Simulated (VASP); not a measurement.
Set up this calculation in VASP 6.6.1, as the native input.

- Task: single point
- Functional: PBEsol
- Potentials or basis: VASP PAW PBE potentials, release 64 (Cl, Li_sv)
- Cutoff: 650 eV
- k mesh: 1 × 1 × 1, shifted
- Occupations: fermi-dirac, width 0.05 eV
- Spin: no spin polarisation
- Dipole correction: no
- Further INCAR settings: LREAL = Auto; ALGO = Normal; EDIFF = 1e-06; NBANDS = 192; ISYM = 0

The structure of LiCl (a cell with a defect) lies in POSCAR:

```
LiCl
1.0
   10.1327090000      0.0000000000      0.0000000000
    0.0000000000     10.1327090000      0.0000000000
    0.0000000000      0.0000000000     10.1327090000
Cl Li
31 31
Direct
    0.2492440000      0.0059400000      0.0057540000
    0.2483020000      0.0061510000      0.4942750000
    0.2483050000      0.4944500000      0.0055880000
    0.2433740000      0.4951730000      0.4948330000
    0.7510540000      0.0012800000      0.0010900000
    0.7524580000      0.0021270000      0.4986350000
    0.7524730000      0.4987000000      0.0017630000
    0.7599030000      0.4987770000      0.4987290000
    0.0061270000      0.2489740000      0.0056550000
    0.0064630000      0.2481040000      0.4942430000
    0.0016240000      0.7509240000      0.0011410000
    0.0022970000      0.7522540000      0.4984820000
    0.4946850000      0.2479170000      0.0061310000
    0.4953520000      0.2431920000      0.4946900000
    0.4989570000      0.7521430000      0.0018910000
    0.4990660000      0.7595070000      0.4986410000
    0.0061000000      0.0059560000      0.2488800000
    0.0015900000      0.0013770000      0.7506320000
    0.0065170000      0.4944550000      0.2476330000
    0.0024360000      0.4988480000      0.7520810000
    0.4948770000      0.0060240000      0.2477920000
    0.4989890000      0.0021720000      0.7520050000
    0.4949420000      0.4948890000      0.2429450000
    0.4991800000      0.4988110000      0.7592740000
    0.2494230000      0.2491670000      0.7495770000
    0.2492380000      0.7498680000      0.2487730000
    0.2498590000      0.7508370000      0.7504940000
    0.7501290000      0.2491390000      0.2488390000
    0.7510520000      0.2496190000      0.7505650000
    0.7509880000      0.7506500000      0.2493600000
    0.7507910000      0.7506550000      0.7503760000
    0.9998420000      0.9997930000      0.9997540000
    0.0000280000      0.9997910000      0.4999230000
    0.0001470000      0.4999320000      0.9994780000
    0.0007700000      0.5002740000      0.4998690000
    0.5003320000      0.9996690000      0.9993290000
    0.5004000000      0.0004100000      0.4998480000
    0.5003170000      0.4998040000      0.0001490000
    0.2520320000      0.2516090000      0.9778900000
    0.2566460000      0.2564070000      0.5206470000
    0.2517540000      0.7478060000      0.9968780000
    0.2562860000      0.7426860000      0.5015330000
    0.7477240000      0.2513830000      0.9969570000
    0.7430330000      0.2561780000      0.5018480000
    0.7484660000      0.7480680000      0.9987090000
    0.7435560000      0.7432920000      0.5009750000
    0.2520830000      0.9781920000      0.2515960000
    0.2516880000      0.9971870000      0.7474040000
    0.2560930000      0.5209360000      0.2559140000
    0.2566180000      0.5020440000      0.7427510000
    0.7480450000      0.9971500000      0.2511680000
    0.7485090000      0.9990550000      0.7480810000
    0.7421670000      0.5019050000      0.2561710000
    0.7438120000      0.5010570000      0.7432410000
    0.9784670000      0.2517480000      0.2515080000
    0.9975610000      0.2514330000      0.7471990000
    0.9973840000      0.7473200000      0.2510540000
    0.9992900000      0.7482390000      0.7480800000
    0.5213020000      0.2560690000      0.2559140000
    0.5023540000      0.2562460000      0.7421530000
    0.5021810000      0.7427830000      0.2559020000
    0.5013340000      0.7430030000      0.7429360000
```

These files were run (other wordings do the same):

INCAR

```
ALGO = Normal
EDIFF = 1E-6
ENCUT = 650
GGA = PS
GGA_COMPAT = False
ISIF = 2
ISMEAR = -1
ISYM = 0
LASPH = True
LCHARG = True
LELF = True
LREAL = Auto
LVHAR = True
LWAVE = False
NBANDS = 192
NELM = 120
PREC = Accurate
SIGMA = 0.05
```

KPOINTS

```
Automatic mesh
0
Gamma
  1 1 1
  0.25 0.25 0.25
```

Potentials or basis: VASP PAW PBE potentials, release 64 (Cl, Li_sv).

Command:

```sh
$ cat potpaw_PBE.64/Cl/POTCAR potpaw_PBE.64/Li_sv/POTCAR > POTCAR
$ mpirun -np 1 vasp_std > vasp.out
```

Results of the run:

```yaml
Pressure: 0.0 GPa
Largest_force: 0.014 eV/Å
Band_gap_on_the_k_mesh: 5.29 eV
```

Caveat: the PAW data sets were made with another functional, which shifts forces and pressure a little.

It took 46 min on 1 thread of AMD EPYC 7R13 Processor (Zen 3) (shared host), peak memory 1.4 GiB.
